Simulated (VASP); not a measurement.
# Mo4S8NO in VASP: further runs

Runs on Mo4S8NO. Level: PBE. Tasks: single point.

Everything below comes from runs of VASP 6.6.1. Logs are shortened: lines on timing, memory, paths and dates and some standing lists are left out, and cuts for length are marked.

## Step 1: The cell of the first run

The cell holds a slab with vacuum, 14 atoms: a = 6.326 Å, b = 6.326 Å, c = 22.163 Å, α = 90.00°, β = 90.00°, γ = 120.00°.

## Step 2: Single point, PBE

The input, INCAR:

```
SYSTEM = Mo4S8NO
  ALGO = Normal
  DIPOL = 0.5 0.5 0.459
  EDIFF = 1E-6
  ENCUT = 520
  GGA = PE
  IDIPOL = 3
  ISIF = 2
  ISMEAR = -1
  LASPH = .TRUE.
  LCHARG = .FALSE.
  LDIPOL = .TRUE.
  LREAL = .FALSE.
  LWAVE = .FALSE.
  NBANDS = 70
  NELM = 100
  PREC = Accurate
  SIGMA = 0.05
```

The input, KPOINTS:

```
k-points
0
G
  5 5 1
  0 0 0
```

The input, POSCAR:

```
Mo4S8NO
1.0
    6.3260014271      0.0000000000      0.0000000000
   -3.1630007137      5.4784779403      0.0000000000
    0.0000000000      0.0000000000     22.1634933650
S Mo N O
8 4 1 1
Direct
    0.6666666667      0.3333333333      0.3609539285
    0.6666666667      0.8333333333      0.3609539285
    0.1666666667      0.3333333333      0.3609539285
    0.1666666667      0.8333333333      0.3609539285
    0.6666666667      0.3333333333      0.4964692697
    0.6666666667      0.8333333333      0.4964692697
    0.1666666667      0.3333333333      0.4964692697
    0.1666666667      0.8333333333      0.4964692697
    0.3333333333      0.1666666667      0.4287254131
    0.3333333333      0.6666666667      0.4287254131
    0.8333333333      0.1666666667      0.4287254131
    0.8333333333      0.6666666667      0.4287254131
    0.1666666667      0.8333333333      0.6164864509
    0.1666666667      0.8333333333      0.6688247706
```

Potentials or basis: VASP PAW PBE potentials, release 64 (S, Mo_sv, N, O).

Run with:

```
cat potpaw_PBE.64/S/POTCAR potpaw_PBE.64/Mo_sv/POTCAR potpaw_PBE.64/N/POTCAR potpaw_PBE.64/O/POTCAR > POTCAR
mpirun -np 1 vasp_std > vasp.out
```

OUTCAR:

```text
SYSTEM = Mo4S8NO
   EDIFF = 1E-6
   ENCUT = 520
   GGA = PE
   ISIF = 2
   ISMEAR = -1
   LASPH = .TRUE.
   LREAL = .FALSE.
   NELM = 100
   PREC = Accurate

 ion  position               nearest neighbor table
   1  0.667  0.333  0.361-  11 2.36   9 2.36  12 2.36
   2  0.667  0.833  0.361-  12 2.36  10 2.36  11 2.36
   3  0.167  0.333  0.361-   9 2.36  11 2.36  10 2.36
   4  0.167  0.833  0.361-  10 2.36  12 2.36   9 2.36
   5  0.667  0.333  0.496-  11 2.36   9 2.36  12 2.36
   6  0.667  0.833  0.496-  12 2.36  10 2.36  11 2.36
   7  0.167  0.333  0.496-   9 2.36  11 2.36  10 2.36
   8  0.167  0.833  0.496-  10 2.36  12 2.36   9 2.36
   9  0.333  0.167  0.429-   7 2.36   5 2.36   8 2.36   3 2.36   1 2.36   4 2.36  12 3.16  12 3.16
                            11 3.16  11 3.16  10 3.16  10 3.16
  10  0.333  0.667  0.429-   8 2.36   6 2.36   7 2.36   4 2.36   2 2.36   3 2.36  11 3.16  11 3.16
                            12 3.16  12 3.16   9 3.16   9 3.16
  11  0.833  0.167  0.429-   5 2.36   7 2.36   6 2.36   1 2.36   3 2.36   2 2.36  10 3.16  10 3.16
                             9 3.16   9 3.16  12 3.16  12 3.16
  12  0.833  0.667  0.429-   6 2.36   8 2.36   5 2.36   2 2.36   4 2.36   1 2.36   9 3.16   9 3.16
                            10 3.16  10 3.16  11 3.16  11 3.16
  13  0.167  0.833  0.616-  14 1.16
  14  0.167  0.833  0.669-  13 1.16

  LATTYP: Found a hexagonal cell.
 ALAT       =     6.3260014271
 C/A-ratio  =     3.5035549107

  Lattice vectors:

 A1 = (   6.3260014271,   0.0000000000,   0.0000000000)
 A2 = (  -3.1630007137,   5.4784779403,   0.0000000000)
 A3 = (   0.0000000000,   0.0000000000,  22.1634933650)

Analysis of symmetry for initial positions (statically):
=====================================================================
 Subroutine PRICEL returns:
 Original cell was already a primitive cell.

 Routine SETGRP: Setting up the symmetry group for a
 hexagonal supercell.

 Subroutine GETGRP returns: Found  6 space group operations
 (whereof  2 operations were pure point group operations)
 out of a pool of 24 trial point group operations.

The static configuration has the point symmetry C_1h.
 The point group associated with its full space group is C_3v.

Analysis of symmetry for dynamics (positions and initial velocities):
=====================================================================
 Subroutine PRICEL returns:
 Original cell was already a primitive cell.

 Routine SETGRP: Setting up the symmetry group for a
 hexagonal supercell.

 Subroutine GETGRP returns: Found  6 space group operations
 (whereof  2 operations were pure point group operations)
 out of a pool of 24 trial point group operations.

The dynamic configuration has the point symmetry C_1h.
 The point group associated with its full space group is C_3v.

 Subroutine INISYM returns: Found  6 space group operations
 (whereof  2 operations are pure point group operations),
 and found     1 'primitive' translations

----------------------------------------------------------------------------------------

                                     Primitive cell

  volume of cell :     768.1171

  direct lattice vectors                    reciprocal lattice vectors
     6.326001427  0.000000000  0.000000000     0.158077739  0.091266225  0.000000000
    -3.163000714  5.478477940  0.000000000     0.000000000  0.182532450  0.000000000
     0.000000000  0.000000000 22.163493365     0.000000000  0.000000000  0.045119241

  length of vectors
     6.326001427  6.326001427 22.163493365     0.182532450  0.182532450  0.045119241

  position of ions in fractional coordinates (direct lattice)
     0.666666667  0.333333333  0.360953929
     0.666666667  0.833333333  0.360953929
     0.166666667  0.333333333  0.360953929
     0.166666667  0.833333333  0.360953929
     0.666666667  0.333333333  0.496469270
     0.666666667  0.833333333  0.496469270
     0.166666667  0.333333333  0.496469270
     0.166666667  0.833333333  0.496469270
[... 35 lines left out ...]
     0.031615548  0.018253245  0.000000000     0.200000000  0.000000000  0.000000000
     0.000000000  0.036506490  0.000000000     0.000000000  0.200000000  0.000000000
     0.000000000  0.000000000  0.045119241     0.000000000  0.000000000  1.000000000

  Length of vectors
     0.036506490  0.036506490  0.045119241

  Shift w.r.t. Gamma in fractional coordinates (k-lattice)
     0.000000000  0.000000000  0.000000000

 Subroutine IBZKPT returns following result:
 ===========================================

 Found      5 irreducible k-points:

 Following reciprocal coordinates:
            Coordinates               Weight
  0.000000  0.000000  0.000000      1.000000
  0.200000 -0.000000  0.000000      6.000000
  0.400000  0.000000  0.000000      6.000000
  0.200000  0.200000  0.000000      6.000000
  0.400000  0.200000  0.000000      6.000000
   k-points           NKPTS =      5   k-points in BZ     NKDIM =      5   number of bands    NBANDS=     70
   number of dos      NEDOS =    301   number of ions     NIONS =     14
   total plane-waves  NPLWV = 387072
   dimension x,y,z NGX =    48 NGY =   48 NGZ =  168
   dimension x,y,z NGXF=    96 NGYF=   96 NGZF=  336
   ions per type =               8   4   1   1
   NGX,Y,Z   is equivalent  to a cutoff of  12.61, 12.61, 12.60 a.u.
   NGXF,Y,Z  is equivalent  to a cutoff of  25.23, 25.23, 25.20 a.u.
 SYSTEM =  Mo4S8NO
   PREC   = accura    normal or accurate (medium, high low for compatibility)
   ISTART =      0    job   : 0-new  1-cont  2-samecut
   ICHARG =      2    charge: 1-file 2-atom 10-const
   ISPIN  =      1    spin polarized calculation?
   LNONCOLLINEAR =      F non collinear calculations
   LSORBIT =      F    spin-orbit coupling
   LASPH  =      T    aspherical Exc in radial PAW
   ENCUT  =  520.0 eV  38.22 Ry    6.18 a.u.  11.76 11.76 41.21*2*pi/ulx,y,z
   NELM   =    100;   NELMIN=  2; NELMDL= -5     # of ELM steps
   EDIFF  = 0.1E-05   stopping-criterion for ELM
   LREAL  =      F    real-space projection
   EDIFFG = 0.1E-04   stopping-criterion for IOM
   NSW    =      0    number of steps for IOM
   IBRION =     -1    ionic relax: 0-MD 1-quasi-New 2-CG
   NFREE  =      0    steps in history (QN), initial steepest desc. (CG)
   ISIF   =      2    stress and relaxation
   ISYM   =      2    0-nonsym 1-usesym 2-fastsym
   POTIM  = 0.5000    time-step for ionic-motion
   TEBEG  =    0.0;   TEEND  =   0.0 temperature during run
   PSTRESS=    0.0 pullay stress
   NELECT =     115.0000    total number of electrons
   NUPDOWN=      -1.0000    fix difference up-down
   EMIN   =  10.00;   EMAX   =-10.00  energy-range for DOS
   EFERMI =   0.00;   METHOD = LEGACY
   ISMEAR =    -1;   SIGMA  =   0.05  broadening in eV -4-tet -1-fermi 0-gaus
   EFERMI_NEDOS =   21; number of points for ismear=-14 and -15
   IALGO  =     38    algorithm
   IMIX   =      4    mixing-type and parameters
     AMIX     =   0.40;   BMIX     =  1.00
     AMIX_MAG =   1.60;   BMIX_MAG =  1.00
  volume/ion in A,a.u.               =      54.87       370.25
  Fermi-wavevector in a.u.,A,eV,Ry     =   0.869291  1.642721 10.281462  0.755666
  Thomas-Fermi vector in A             =   1.988092
   LORBIT       =      0    0 simple, 1 ext, 2 COOP (PROOUT), +10 PAW based schemes
   GGA     = PE    functional components
   LHFCALC =     F    Hartree Fock is set to
   AEXX    =    0.0000 exact exchange contribution
   IVDW    =     0    specifies the selected vdW correction
   LEPSILON=     F    determine dielectric tensor
   LRPA    =     F    only Hartree local field effects (RPA)
 non-spin polarized calculation
  energy-cutoff  :      520.00
  volume of cell :      768.12
 maximum number of plane-waves:     20705
 NGX is ok and might be reduce to    48

 dipolmoment           0.000000      0.000000      0.234264 electrons x Angstroem

 number of electron     114.9999998 magnetization

 dipolmoment           0.000000      0.000000     -0.125816 electrons x Angstroem

 Free energy of the ion-electron system (eV)
  ---------------------------------------------------
  ext. energy  EPLUGINS =         0.00000000
  ---------------------------------------------------
  free energy    TOTEN  =       -98.81098163 eV

  energy without entropy =      -98.69953571  energy(sigma->0) =      -98.75525867

 E-fermi :  -0.8300     XC(G=0):  -3.8535

 val. band max:       -1.7235886095   @ k =   0.0000   0.0000   0.0000
 cond. band min:      -0.7947965439   @ k =   0.4000   0.2000   0.0000
 fundamental gap:      0.9287920656
 Fermi energy:        -0.8300119163

 k-point     1 :       0.0000    0.0000    0.0000
  band No.  band energies     occupation
      1     -62.7544      2.00000
      2     -62.7172      2.00000
      3     -62.7080      2.00000
      4     -62.7080      2.00000
      5     -37.1317      2.00000
      6     -37.1317      2.00000
[... 349 lines left out ...]
     68       0.9067      0.00000
     69       1.1056      0.00000
 [bands above 69 left out]

------------------------ aborting loop because EDIFF is reached ----------------------------------------

 vacuum level on the upper side and lower side of the slab       (xc-potential included)        -0.329         0.310

  FORCE on cell =-STRESS in cart. coord.  units (eV):
  Direction    XX          YY          ZZ          XY          YZ          ZX
  --------------------------------------------------------------------------------------
  -------------------------------------------------------------------------------------
  Total        8.4330948      8.4330948     20.2391600     -0.0000000      0.0000000      0.0000000
  in kB       17.5901745     17.5901745     42.2158608     -0.0000000      0.0000000      0.0000000
  external PRESSURE =      25.7987366 kB  Pullay stress =       0.0000000 kB

 VOLUME and BASIS-vectors are now :
 -----------------------------------------------------------------------------
  energy-cutoff  :      520.00
  volume of cell :      768.12
      direct lattice vectors                 reciprocal lattice vectors
     6.326001427  0.000000000  0.000000000     0.158077739  0.091266225  0.000000000
    -3.163000714  5.478477940  0.000000000     0.000000000  0.182532450  0.000000000
     0.000000000  0.000000000 22.163493365     0.000000000  0.000000000  0.045119241

 POSITION                                       TOTAL-FORCE (eV/Angst)
 -----------------------------------------------------------------------------------
      3.16300      1.82616      8.00000        -0.002004      0.001157     -1.365589
      1.58150      4.56540      8.00000         0.000000     -0.002315     -1.365589
      0.00000      1.82616      8.00000         0.002004      0.001157     -1.365589
     -1.58150      4.56540      8.00000        -0.000000     -0.000000     -1.401796
      3.16300      1.82616     11.00349         0.012659     -0.007308      1.402646
      1.58150      4.56540     11.00349        -0.000000      0.014617      1.402646
      0.00000      1.82616     11.00349        -0.012659     -0.007308      1.402646
     -1.58150      4.56540     11.00349        -0.000000     -0.000000      0.478650
      1.58150      0.91308      9.50205         0.000000     -0.049204     -0.061946
     -0.00000      3.65232      9.50205        -0.042612      0.024602     -0.061946
      4.74450      0.91308      9.50205        -0.000000     -0.000000     -0.008262
      3.16300      3.65232      9.50205         0.042612      0.024602     -0.061946
     -1.58150      4.56540     13.66349        -0.000000     -0.000000      0.196662
     -1.58150      4.56540     14.82349        -0.000000     -0.000000      0.809412
 -----------------------------------------------------------------------------------
    total drift:                                0.000005     -0.000003      0.000076

  FREE ENERGIE OF THE ION-ELECTRON SYSTEM (eV)
  ---------------------------------------------------
  free  energy   TOTEN  =       -98.8109816283 eV

  energy  without entropy=      -98.6995357109  energy(sigma->0) =      -98.75525867

 vacuum level on the upper side and lower side of the slab         3.353         4.008
```

It took 15 min on 1 thread of Intel Xeon (Emerald Rapids), shared host; peak memory 0.94 GiB.

Results:

- Free energy: -98.8110 eV
- Largest force: 1.403 eV/Å
- Band gap on the k mesh: zero (an odd number of electrons rules out a gap without spin polarisation)

Forces in eV/Å, atoms in the order of the input:
```
S   -0.002  0.001 -1.366
S    0.000 -0.002 -1.366
S    0.002  0.001 -1.366
S    0.000  0.000 -1.402
S    0.013 -0.007  1.403
S    0.000  0.015  1.403
S   -0.013 -0.007  1.403
S    0.000  0.000  0.479
Mo   0.000 -0.049 -0.062
Mo  -0.043  0.025 -0.062
Mo   0.000  0.000 -0.008
Mo   0.043  0.025 -0.062
N    0.000  0.000  0.197
O    0.000  0.000  0.809
```

Caveat: the standard files for N, O and F lose accuracy on very short bonds; an odd number of electrons without spin polarisation forces a metal; a magnetic or distorted state may lie lower.

## Step 3: Single point, PBE

The input, INCAR:

```
PREC     = Accurate       # precision mode
ENCUT    = 520            # plane-wave cutoff, eV
EDIFF    = 1E-6           # SCF threshold, eV
ISMEAR   = -1             # smearing method
SIGMA    = 0.05           # smearing width, eV
LREAL    = False          # projectors in reciprocal space
LASPH    = True           # aspherical terms in the spheres
NELM     = 60             # most SCF steps
ALGO     = Normal         # electronic algorithm
ISIF     = 2              # what is computed and relaxed
LWAVE    = False          # write WAVECAR
LCHARG   = False          # write CHGCAR
LDIPOL   = True         
IDIPOL   = 3            
DIPOL    = 0.5 0.5 0.459
GGA      = PE             # functional
NBANDS   = 70             # bands
```

The input, KPOINTS:

```
regular mesh
0
Gamma
  5 5 1
```

POSCAR is that of step 2.

Potentials or basis: VASP PAW PBE potentials, release 64 (S, Mo_sv, N, O).

Run with:

```
cat potpaw_PBE.64/S/POTCAR potpaw_PBE.64/Mo_sv/POTCAR potpaw_PBE.64/N/POTCAR potpaw_PBE.64/O/POTCAR > POTCAR
mpirun -np 1 vasp_std > vasp.out
```

Wall time 17 min (1 thread of Intel Xeon (Emerald Rapids), shared host); peak memory 0.94 GiB.

Results (log left out):

| Quantity | Value |
| --- | --- |
| Free energy | -98.8110 eV |
| Largest force | 1.403 eV/Å |
| Band gap on the k mesh | zero (an odd number of electrons rules out a gap without spin polarisation) |

Forces on the atoms (eV/Å):
```
S   -0.002  0.001 -1.366
S    0.000 -0.002 -1.366
S    0.002  0.001 -1.366
S    0.000  0.000 -1.402
S    0.013 -0.007  1.403
S    0.000  0.015  1.403
S   -0.013 -0.007  1.403
S    0.000  0.000  0.479
Mo   0.000 -0.049 -0.062
Mo  -0.043  0.025 -0.062
Mo   0.000  0.000 -0.008
Mo   0.043  0.025 -0.062
N    0.000  0.000  0.197
O    0.000  0.000  0.809
```

Levels at points of the mesh, in eV from the Fermi level:
```tsv
k point	band 53	band 54	band 55	band 56	band 57	band 58	band 59	band 60	band 61	band 62
(0.00, 0.00, 0.00)	-2.25	-1.76	-1.76	-1.72	-0.89	0.07	0.07	1.15	1.15	1.15
```

Caveat: the standard files for N, O and F lose accuracy on very short bonds; an odd number of electrons without spin polarisation forces a metal; a magnetic or distorted state may lie lower.

The gap in the log of VASP goes by the Fermi energy; the results here count the filled bands.